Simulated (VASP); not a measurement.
Runs of VASP 6.6.1 on CuI. The structure is that of space group F-43m (No. 216), or close to it. The cells are those of the table. 

```csv
task,cell,k mesh,cutoff (eV),smearing,gap on the mesh (eV),pressure (GPa)
single point,"a = 4.302, b = 4.302, c = 4.252 Å, angles 59.6, 59.6, 90.0°, 2 atoms",6 × 6 × 6,520,gaussian 0.01 eV,(b),-0.3
relaxation of cell and atoms,"relaxed from a = 4.287 Å, angles 60.0, 60.0, 90.0°, 2 atoms",10 × 10 × 10,600,fermi-dirac 0.1 eV,(a),0.0
single point,"a = 4.302, b = 4.302, c = 4.268 Å, angles 59.7, 59.7, 90.0°, 2 atoms",6 × 6 × 6,520,gaussian 0.01 eV,1.61,-0.6
single point,"a = 4.259 Å, angles 60.0, 60.0, 90.0°, 2 atoms",10 × 10 × 10,520,fermi-dirac 0.1 eV,1.67,-0.1
```

Alike in all rows: level r2SCAN; potentials or basis VASP PAW PBE potentials, release 64 (Cu, I); no spin polarisation.

**Question.** Fill in the values left out.

**Answer.** (a) 1.68; (b) 1.63.

Caveats: the PAW data sets were made with another functional, which shifts forces and pressure a little; spin-orbit coupling is left out, which moves the levels of the heavy elements.

A k mesh can miss the band edges, and the runs leave out spin-orbit coupling on I.

Wall times with 2 atoms in the input: r2SCAN single point (3 runs), 36 to 49 s each; r2SCAN cell relaxation, 3.7 min. They ran on one MPI rank of Intel Xeon 6975P-C (Granite Rapids). Launch command: `mpirun -np 1 vasp_std > vasp.out`. The times give a sense of scale, and aren't a controlled comparison. The hosts were shared, so the times are rough.
